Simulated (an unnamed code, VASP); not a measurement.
**One calculation of HfSiO4, two programs**

```
CELL_PARAMETERS angstrom
3.20611 0.00000 0.00000
0.00000 3.20611 0.00000
0.00000 0.00000 6.20568
ATOMIC_POSITIONS crystal
Hf 0.50000 0.50000 0.50000
Si 0.00000 0.00000 0.00000
O 0.00000 0.00000 0.68005
O 0.00000 0.00000 0.31995
O 0.50000 0.00000 0.00000
O 0.00000 0.50000 0.00000
```

Change from the starting cell: species swapped into the AlTlF4 type (P4/mmm, No. 123).

Alike in both runs: functional PBE; k mesh 6 × 6 × 4; occupations gaussian, width 0.1 eV; no spin polarisation.

The unnamed code relaxed the structure, and its values are those at the end. VASP's run is a single point on that final structure, the one shown.

|  | VASP | unnamed code |
| --- | --- | --- |
| version | VASP 6.6.1 | unnamed code |
| potentials or method | VASP PAW PBE potentials, release 64 (Hf_pv, Si, O) | scalar-relativistic, plane waves, PAW |
| plane-wave cutoff (eV) | 520 | 420 |
| valence electrons in the cell | 38 | 54 |

VASP gave:

| Item | Value |
| --- | --- |
| gap on the k mesh at the Fermi level (eV) | none |
| pressure (GPa) | -0.7 |
| rms of the force components (eV/Å) | 0.021 |

**Question.** Which values does the unnamed code return?

**Answer.** gap on the k mesh at the Fermi level (eV): none; pressure (GPa): 0.0; rms of the force components (eV/Å): 0.000.

A gap of «none» marks a metal or a gap that the smearing closes. The functional is the same, so the differences come from potentials, cutoffs and numerics. VASP's potentials hold 38 valence electrons a cell and the unnamed code's 54, so a difference there can come from the potentials and not from the codes.

Spin-orbit coupling is off throughout.

Cost of the runs:

|  | unnamed code | VASP |
| --- | --- | --- |
| wall time | 69 s | not given |
| run on | 1 thread | 1 core |
| processor | Intel Xeon Platinum 8259CL (Skylake/Cascade Lake) | AMD EPYC 9R45 (Zen 5) |
| launch command | `dft run input.yaml --threads 1 --pin off --max-ram 2560MiB --backend cpu --events-out ev --progress --plain --runs-dir out` | `mpirun -np 1 vasp_std > vasp.out` |

Each run was timed once on a host shared with other jobs, which can slow it. The unnamed code's time covers its whole relaxation, of 11 steps. The unnamed code was a development build. These times show the scale of the cost.
